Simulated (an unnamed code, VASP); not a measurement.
**LaS3: VASP beside the unnamed code**

```
La S
1.0
     4.95357    0.00000    0.00000
    -2.47678    4.28991    0.00000
     0.00000    0.00000    5.16843
La S
1 3
Direct
  0.00000 0.00000 0.50000
  0.33333 0.66667 0.00000
  0.66667 0.33333 0.00000
  0.00000 0.00000 0.00000
```

Alike in both runs: functional PBE; k mesh 12 × 12 × 10; occupations gaussian, width 0.1 eV; no spin polarisation.

The unnamed code relaxed the structure, and its values are those at the end. VASP's run is a single point on that final structure, the one shown.

```csv
,VASP,unnamed code
version,VASP 6.6.1,unnamed code
potentials or method,"VASP PAW PBE potentials, release 64 (La, S)","scalar-relativistic, plane waves, PAW"
plane-wave cutoff (eV),520,420
valence electrons in the cell,29,29
```

The unnamed code gave:

* gap on the k mesh at the Fermi level (eV): none
* pressure (GPa): 0.0

**Question.** Which values does VASP return?

**Answer.** gap on the k mesh at the Fermi level (eV): none; pressure (GPa): -0.1.

A gap of «none» marks a metal or a gap that the smearing closes. The functional is the same, so the differences come from potentials, cutoffs and numerics.

Neither program's run includes spin-orbit coupling.

Run times:

|  | VASP | unnamed code |
| --- | --- | --- |
| wall time | not given | 30 s |
| run on | 1 core | 1 thread |
| processor | virtual AMD Turin | Intel Xeon 6975P-C (Granite Rapids) |
| launch command | `mpirun -np 1 vasp_std > vasp.out` | `dft run input.yaml --threads 1 --pin off --max-ram 2560MiB --backend cpu --events-out ev --progress --plain --runs-dir out` |

Each run was timed once on a shared host, so it is rough. The unnamed code's time covers its whole relaxation, of 4 steps. The unnamed code was a development build. These times show the scale of the cost.
